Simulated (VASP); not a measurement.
Here is a VASP 6.6.1 calculation.

The input INCAR:

```
PREC     = Accurate       # precision mode
ENCUT    = 520            # plane-wave cutoff, eV
EDIFF    = 1E-7           # SCF threshold, eV
ISMEAR   = 0              # smearing method
SIGMA    = 0.15           # smearing width, eV
LREAL    = F              # projectors in reciprocal space
LASPH    = T              # aspherical terms in the spheres
NELM     = 100            # most SCF steps
ALGO     = Normal         # electronic algorithm
ISIF     = 2              # what is computed and relaxed
LWAVE    = F              # write WAVECAR
LCHARG   = F              # write CHGCAR
NBANDS   = 12             # bands
```

The input KPOINTS:

```
regular mesh
0
Gamma
  15 15 8
```

File POSCAR:

```
N
1.0
    3.3386815177      0.0000000000      0.0000000000
   -1.6693407588      2.8913830094      0.0000000000
    0.0000000000      0.0000000000      5.8900000000
N
2
Direct
    0.3333333333      0.6666666667      0.2500000000
    0.6666666667      0.3333333333      0.7500000000
```

Potentials or basis: VASP PAW LDA potentials, release 64 (N).

Launch:

```bash
$ cat potpaw_LDA.64/N/POTCAR > POTCAR
$ mpirun -np 1 vasp_std > vasp.out
```

(1) Predict the pressure.

(2) What does it give for the band gap on the k mesh?

Results:

(1) -12.1 GPa.

(2) zero (bands 5 and 6 overlap by 1.13 eV).

Caveat: the cell differs from its parent crystal (strain -0.080 along x and y, +0.000 along z); the cell stands under tension; the nearest neighbours stand farther apart than a usual bond.

The LDA single point behind this (2 atoms in its input) took 37 s (wall time) on one MPI rank of Intel Xeon Platinum 8488C (Sapphire Rapids). The host was shared, so the time is rough.
